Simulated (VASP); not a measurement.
A run of VASP 6.6.1 is set up as follows.

File INCAR:

```
PREC     = Accurate       # precision mode
ENCUT    = 500            # plane-wave cutoff, eV
EDIFF    = 1E-7           # SCF threshold, eV
ISMEAR   = 0              # smearing method
SIGMA    = 0.1            # smearing width, eV
LREAL    = False          # projectors in reciprocal space
LASPH    = True           # aspherical terms in the spheres
NELM     = 120            # most SCF steps
ALGO     = Normal         # electronic algorithm
ISIF     = 3              # what is computed and relaxed
LWAVE    = False          # write WAVECAR
LCHARG   = False          # write CHGCAR
GGA      = PE             # functional
IBRION   = 2              # ionic algorithm
NSW      = 90             # ionic steps
EDIFFG   = -0.04          # ionic threshold
GGA_COMPAT= False        
NELMIN   = 4
```

Contents of KPOINTS:

```
Automatic mesh
0
Gamma
  4 4 4
```

Contents of POSCAR:

```
Ti2Ru
1.0
    0.0000000000      3.7753003300      3.7753003300
    3.7753003300      0.0000000000      3.7753003300
    3.7753003300      3.7753003300      0.0000000000
Ti Ru
4 2
Direct
    0.1250000000      0.6250000000      0.1250000000
    0.1250000000      0.1250000000      0.1250000000
    0.6250000000      0.1250000000      0.1250000000
    0.1250000000      0.1250000000      0.6250000000
    0.7500000000      0.7500000000      0.7500000000
    0.5000000000      0.5000000000      0.5000000000
```

Potentials or basis: VASP PAW PBE potentials, release 64 (Ti_sv, Ru_pv).

The run is started by

```bash
$ cat potpaw_PBE.64/Ti_sv/POTCAR potpaw_PBE.64/Ru_pv/POTCAR > POTCAR
$ mpirun -np 1 vasp_std > vasp.out
```

(1) What does it give for the space group after relaxing (to 0.1 Å)?

(2) Predict the relaxed volume.

Results:

(1) Fd-3m (No. 227).

(2) 15.34 Å³/atom.

Caveat: the k points lie up to 0.38 Å⁻¹ apart in the final cell.

Time and hardware: the PBE cell relaxation behind this (6 atoms in its input) took 4.9 min of wall time on one MPI rank of Intel Xeon 8481C. The host was shared, so the time is rough.
